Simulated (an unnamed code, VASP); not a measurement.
**One calculation of TaSi6Ni8, two programs**

```
CELL_PARAMETERS angstrom
0.00000 3.39706 5.59850
5.13841 0.00000 5.59850
5.13841 3.39706 0.00000
ATOMIC_POSITIONS crystal
Si 0.29357 0.33015 0.49997
Si 0.75340 0.81877 0.99755
Si 0.25955 0.17184 0.02906
Si 0.76189 0.63924 0.49947
Si 0.66665 0.24665 0.08974
Si 0.32082 0.74304 0.92486
Ta 0.89008 0.24793 0.40004
Ni 0.20371 0.47137 0.06399
Ni 0.75520 0.96281 0.54020
Ni 0.35846 0.99151 0.50426
Ni 0.76679 0.55689 0.91834
Ni 0.01215 0.78910 0.22422
Ni 0.56316 0.26159 0.74932
Ni 0.44518 0.73327 0.26585
Ni 0.01210 0.18595 0.81213
```

Alike in both runs: task single point; functional PBEsol; k mesh 4 × 4 × 4; occupations methfessel-paxton of order 1, width 0.1 eV; no spin polarisation.

```csv
,VASP,unnamed code
version,VASP 6.6.1,unnamed code
potentials or method,"VASP PAW PBE potentials, release 64 (Si, Ta_pv, Ni), cutoff 520 eV",plane-wave PAW DFT
valence electrons in the cell,115,181
```

```csv
,VASP,unnamed code,unnamed code less VASP
rms of the force components (eV/Å),0.046,0.049,+0.0033
```

VASP's potentials were made for PBE, not for PBEsol, and the unnamed code warns of the same on its side. VASP's potentials hold 115 valence electrons a cell and the unnamed code's 181, so a difference there can come from the potentials and not from the codes.

Spin-orbit coupling is off throughout.

How long it took:

- unnamed code: 17 s of wall time on 8 threads of an Arm Neoverse V1, started by `dft run input.yaml --threads 8 --pin off --max-ram 19783MiB --backend cpu --events-out ev --progress --plain --runs-dir out`.

Each run was timed once on a host shared with other jobs, which can slow it. A run may also have computed things that aren't shown. The unnamed code was a development build.
